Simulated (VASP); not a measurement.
A run of VASP 6.6.1:

The input INCAR:

```
SYSTEM = Sc2Al
PREC = Accurate
ENCUT = 520
EDIFF = 1E-6
ISMEAR = 0
SIGMA = 0.1
LREAL = .FALSE.
LASPH = .TRUE.
NELM = 100
ALGO = Fast
ISIF = 2
LWAVE = .FALSE.
LCHARG = .FALSE.
GGA = PS
NBANDS = 34
```

KPOINTS

```
Automatic mesh
0
G
  6 6 4
  0 0 0
```

POSCAR

```
Sc2Al
1.0
    4.8975982271     -0.0366055545     -0.0507007564
   -2.4805004536      4.2613745402      0.0154381728
   -0.0638490692     -0.0144138432      6.1747536439
Sc Al
4 2
Direct
    0.0011442837     -0.0220988435     -0.0005929822
    0.0200119774      0.0055233594      0.4920684052
    0.3284685611      0.6788900254      0.7567703594
    0.6601932642      0.3298386481      0.2615353841
    0.3262094397      0.6574383080      0.2443870971
    0.6627271114      0.3065041705      0.7347099420
```

Potentials or basis: VASP PAW PBE potentials, release 64 (Sc_sv, Al).

The run is started by

```sh
$ cat potpaw_PBE.64/Sc_sv/POTCAR potpaw_PBE.64/Al/POTCAR > POTCAR
$ mpirun -np 1 vasp_std > vasp.out
```

Hardware: 1 thread of Intel(R) Xeon(R) Platinum 8259CL CPU @ 2.50GHz (Skylake/Cascade Lake), with other jobs on the host.

Question: Estimate the wall time of this run.

Answer: It took 8.2 min on 1 thread of Intel(R) Xeon(R) Platinum 8259CL CPU @ 2.50GHz (Skylake/Cascade Lake), on a shared host, peak memory 0.42 GiB. Counts: scf iterations 20, k points 76.
